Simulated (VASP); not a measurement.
# Fe (Im-3m) in VASP: notebook

Runs on Fe. Level: LDA. Tasks: single point.

All numbers are computed with VASP 6.6.1; they aren't measurements. Logs are shortened: lines on timing, memory, paths and dates and some standing lists are left out, and cuts for length are marked.

### Step 1. The cell of the first run

It takes space group Im-3m (No. 229, cubic). Conventional cell: a = 2.606 Å, b = 2.606 Å, c = 2.606 Å, α = 90.00°, β = 90.00°, γ = 90.00°. Within 3.0 Å of Fe (site symmetry m-3m) lie 14 Fe at 2.26 to 2.61 Å.

### Step 2. Single point, LDA, collinear spin, ferromagnetic start (8.85 Å³/atom)

INCAR reads:

```
PREC = Accurate
ENCUT = 520
EDIFF = 1E-7
ISMEAR = -1
SIGMA = 0.05
LREAL = False
LASPH = True
NELM = 150
ALGO = Normal
ISIF = 2
LWAVE = False
LCHARG = True
ISPIN = 2
MAGMOM = 2.5
LORBIT = 11
LMAXMIX = 4
GGA = CA
LELF = True
LVHAR = True
NBANDS = 14
```

KPOINTS reads:

```
regular mesh
0
Gamma
  21 21 21
```

POSCAR reads:

```
Fe
1.0
   -1.3031661531      1.3031661531      1.3031661531
    1.3031661531     -1.3031661531      1.3031661531
    1.3031661531      1.3031661531     -1.3031661531
Fe
1
Direct
    0.0000000000      0.0000000000      0.0000000000
```

Potentials or basis: VASP PAW LDA potentials, release 64 (Fe).

Command:

```
cat potpaw_LDA.64/Fe/POTCAR > POTCAR
mpirun -np 1 vasp_std > vasp.out
```

OUTCAR:

```text
PREC = Accurate
   ENCUT = 520
   EDIFF = 1E-7
   ISMEAR = -1
   LREAL = False
   LASPH = True
   NELM = 150
   ISIF = 2
   ISPIN = 2
   LORBIT = 11
   GGA = CA

 ion  position               nearest neighbor table
   1  0.000  0.000  0.000-

  LATTYP: Found a body centered cubic cell.
 ALAT       =     2.6063323062

  Lattice vectors:

 A1 = (  -1.3031661531,   1.3031661531,   1.3031661531)
 A2 = (   1.3031661531,  -1.3031661531,   1.3031661531)
 A3 = (   1.3031661531,   1.3031661531,  -1.3031661531)

Analysis of symmetry for initial positions (statically):
=====================================================================
 Subroutine PRICEL returns:
 Original cell was already a primitive cell.

 Routine SETGRP: Setting up the symmetry group for a
 body centered cubic supercell.

 Subroutine GETGRP returns: Found 48 space group operations
 (whereof 48 operations were pure point group operations)
 out of a pool of 48 trial point group operations.

The static configuration has the point symmetry O_h .

Analysis of symmetry for dynamics (positions and initial velocities):
=====================================================================
 Subroutine PRICEL returns:
 Original cell was already a primitive cell.

 Routine SETGRP: Setting up the symmetry group for a
 body centered cubic supercell.

 Subroutine GETGRP returns: Found 48 space group operations
 (whereof 48 operations were pure point group operations)
 out of a pool of 48 trial point group operations.

The dynamic configuration has the point symmetry O_h .

Analysis of structural, dynamic, and magnetic symmetry:
=====================================================================
 Subroutine PRICEL returns:
 Original cell was already a primitive cell.

 Routine SETGRP: Setting up the symmetry group for a
 body centered cubic supercell.

 Subroutine GETGRP returns: Found 48 space group operations
 (whereof 48 operations were pure point group operations)
 out of a pool of 48 trial point group operations.

The overall configuration has the point symmetry O_h .

 Subroutine INISYM returns: Found 48 space group operations
 (whereof 48 operations are pure point group operations),
 and found     1 'primitive' translations

----------------------------------------------------------------------------------------

                                     Primitive cell

  volume of cell :       8.8524

  direct lattice vectors                    reciprocal lattice vectors
    -1.303166153  1.303166153  1.303166153     0.000000000  0.383680929  0.383680929
     1.303166153 -1.303166153  1.303166153     0.383680929  0.000000000  0.383680929
     1.303166153  1.303166153 -1.303166153     0.383680929  0.383680929  0.000000000

[... 117 lines left out ...]
   NGX =  9   NGY =  9   NGZ =  9

 number of electron       7.9999995 magnetization       1.5914735

 Free energy of the ion-electron system (eV)
  ---------------------------------------------------
  ext. energy  EPLUGINS =         0.00000000
  ---------------------------------------------------
  free energy    TOTEN  =        -8.99617683 eV

  energy without entropy =       -8.98599524  energy(sigma->0) =       -8.99108604

 E-fermi :   8.7321     XC(G=0): -14.8802

 val. band max:        8.7263172883   @ k =  -0.2381   0.2381   0.1429
 cond. band min:       8.7352573623   @ k =  -0.3333   0.3810   0.2857
 fundamental gap:      0.0089400740
 Fermi energy:         8.7321290863

 spin component 1

 k-point     1 :       0.0000    0.0000    0.0000
  band No.  band energies     occupation
      1      -1.3207      1.00000
      2       5.8898      1.00000
      3       5.8898      1.00000
      4       5.8898      1.00000
      5       7.8772      1.00000
      6       7.8772      1.00000
      7      36.0004      0.00000
      8      36.0004      0.00000
      9      36.0004      0.00000
     10      43.0273      0.00000
     11      43.0273      0.00000
     12      46.8970      0.00000
     13      46.8970      0.00000
     14      46.8970      0.00000
[... 379 lines left out ...]
      3       5.4085      1.00000
      4       7.4408      1.00000
      5       7.8816      1.00000
      6       8.1191      1.00000
      7      28.1252      0.00000
      8      31.0596      0.00000
      9      36.3154      0.00000
     10      37.4198      0.00000
     11      42.7092      0.00000
     12      44.2744      0.00000
     13      49.6704      0.00000
     14      50.7220      0.00000

 [... further k-points ...]

 spin component 2

 k-point     1 :       0.0000    0.0000    0.0000
  band No.  band energies     occupation
      1      -0.9638      1.00000
      2       7.1517      1.00000
      3       7.1517      1.00000
      4       7.1517      1.00000
      5       9.6601      0.00000
      6       9.6602      0.00000
      7      36.1951      0.00000
      8      36.1951      0.00000
      9      36.1951      0.00000
     10      43.4991      0.00000
     11      43.4991      0.00000
     12      47.5719      0.00000
     13      47.5719      0.00000
     14      47.5719      0.00000
[... 379 lines left out ...]
      3       6.5899      1.00000
      4       9.0913      0.00076
      5       9.2225      0.00006
      6       9.9024      0.00000
      7      28.7886      0.00000
      8      31.5561      0.00000
      9      36.8233      0.00000
     10      37.8977      0.00000
     11      43.1720      0.00000
     12      44.8429      0.00000
     13      50.1168      0.00000
     14      51.3008      0.00000

 [... further k-points ...]
[... 5 lines left out ...]
  --------------------------------------------------------------------------------------
  -------------------------------------------------------------------------------------
  Total        3.1378022      3.1378022      3.1378022      0.0000000      0.0000000      0.0000000
  in kB      567.9064166    567.9064166    567.9064166      0.0000000      0.0000000      0.0000000
  external PRESSURE =     567.9064166 kB  Pullay stress =       0.0000000 kB

 VOLUME and BASIS-vectors are now :
 -----------------------------------------------------------------------------
  energy-cutoff  :      520.00
  volume of cell :        8.85
      direct lattice vectors                 reciprocal lattice vectors
    -1.303166153  1.303166153  1.303166153     0.000000000  0.383680929  0.383680929
     1.303166153 -1.303166153  1.303166153     0.383680929  0.000000000  0.383680929
     1.303166153  1.303166153 -1.303166153     0.383680929  0.383680929  0.000000000

 POSITION                                       TOTAL-FORCE (eV/Angst)
 -----------------------------------------------------------------------------------
      0.00000      0.00000      0.00000        -0.000000     -0.000000     -0.000000
 -----------------------------------------------------------------------------------
    total drift:                                0.000000     -0.000000      0.000000

  FREE ENERGIE OF THE ION-ELECTRON SYSTEM (eV)
  ---------------------------------------------------
  free  energy   TOTEN  =        -8.9961768314 eV

  energy  without entropy=       -8.9859952433  energy(sigma->0) =       -8.99108604

 total charge

# of ion       s       p       d       tot
------------------------------------------
    1        0.610   0.787   6.533   7.929

 magnetization (x)

# of ion       s       p       d       tot
------------------------------------------
    1       -0.007  -0.028   1.585   1.550
```

stdout:

```text
POSCAR found type information on POSCAR Fe
 POSCAR found :  1 types and       1 ions
 scaLAPACK will be used
 LDA part: xc-table for (Slater(with rela. corr.)+CA(PZ))
 , standard interpolation
 POSCAR, INCAR and KPOINTS ok, starting setup
 FFT: planning ... GRIDC
 FFT: planning ... GRID_SOFT
 FFT: planning ... GRID
 WAVECAR not read
 entering main loop
```

Run time: 42 s. Hardware: 1 thread of AMD EPYC 9R45 (Zen 5), shared host; peak memory 0.13 GiB.

Results:

| Item | Value |
| --- | --- |
| Free energy | -8.9962 eV |
| Pressure | 56.8 GPa |
| Net moment | 1.59 μB per cell |
| Site moments | Fe +1.55 μB |
| Valence electrons inside the program's atomic spheres | Fe 7.93 |

Caveat: the cell stands under pressure.

### Step 3. Single point, LDA, collinear spin, ferromagnetic start (9.89 Å³/atom)

This run uses another cell than the first one, of 9.89 Å³/atom.

INCAR reads:

```
ALGO = Normal ; EDIFF = 1E-7
ENCUT = 520 ; GGA = CA
ISIF = 2 ; ISMEAR = -1
ISPIN = 2 ; LASPH = T
LCHARG = T ; LELF = T
LMAXMIX = 4 ; LORBIT = 11
LREAL = F ; LVHAR = T
LWAVE = F ; MAGMOM = 2.5
NBANDS = 14 ; NELM = 150
PREC = Accurate ; SIGMA = 0.05
```

KPOINTS reads:

```
k-points
0
Gamma
  21 21 21
```

POSCAR reads:

```
Fe
1.0
   -1.3523881337      1.3523881337      1.3523881337
    1.3523881337     -1.3523881337      1.3523881337
    1.3523881337      1.3523881337     -1.3523881337
Fe
1
Direct
    0.0000000000      0.0000000000      0.0000000000
```

Potentials or basis: VASP PAW LDA potentials, release 64 (Fe).

Command:

```
cat potpaw_LDA.64/Fe/POTCAR > POTCAR
mpirun -np 1 vasp_std > vasp.out
```

Wall time 42 s (1 thread of AMD EPYC 9R45 (Zen 5), shared host); peak memory 0.14 GiB.

It converged, with:

```yaml
Free_energy: -9.2101 eV
Pressure: 13.1 GPa
Net_moment: 1.86 μB per cell
Site_moments: Fe +1.83 μB
Valence_electrons_inside_the_program's_atomic_spheres: Fe 7.60
```

Levels at points of the mesh, in eV from the Fermi level:
Spin up:
```tsv
k point	band 2	band 3	band 4	band 5	band 6	band 7	band 8	band 9
(0.00, 0.00, 0.00)	-2.62	-2.62	-2.62	-0.95	-0.95	26.15	26.15	26.15
```
Spin down:
```csv
k point,band 1,band 2,band 3,band 4,band 5,band 6,band 7
"(0.00, 0.00, 0.00)",-9.04,-1.12,-1.12,-1.12,1.08,1.08,26.33
```

Caveat: the cell stands under pressure.

### Step 4. Single point, LDA, collinear spin, ferromagnetic start (9.89 Å³/atom)

This run uses another cell than the first one, of 9.89 Å³/atom.

INCAR reads:

```
PREC = Accurate ; ENCUT = 520
EDIFF = 1E-7 ; ISMEAR = -1
SIGMA = 0.05 ; LREAL = F
LASPH = T ; NELM = 150
ALGO = Normal ; ISIF = 2
LWAVE = F ; LCHARG = T
ISPIN = 2 ; MAGMOM = 2.5
LORBIT = 11 ; LMAXMIX = 4
LELF = T ; LVHAR = T
NBANDS = 14
```

KPOINTS reads:

```
regular mesh
0
Gamma
  21 21 21
```

POSCAR is that of step 3.

Command:

```
cat potpaw_LDA.64/Fe/POTCAR > POTCAR
mpirun -np 1 vasp_std > vasp.out
```

Wall time 42 s (1 thread of AMD EPYC 9R45 (Zen 5), shared host); peak memory 0.14 GiB.

Results (log left out):

| Property | Result |
| --- | --- |
| Free energy | -9.2101 eV |
| Pressure | 13.1 GPa |
| Net moment | 1.86 μB per cell |
| Site moments | Fe +1.83 μB |
| Valence electrons inside the program's atomic spheres | Fe 7.60 |

Levels at points of the mesh, in eV from the Fermi level:
Spin up:
```tsv
k point	band 2	band 3	band 4	band 5	band 6	band 7	band 8	band 9
(0.00, 0.00, 0.00)	-2.62	-2.62	-2.62	-0.95	-0.95	26.15	26.15	26.15
```
Spin down:
```
           k point  band 1  band 2  band 3  band 4  band 5  band 6
(0.00, 0.00, 0.00)   -9.04   -1.12   -1.12   -1.12    1.08    1.08
```

Caveat: the cell stands under pressure.
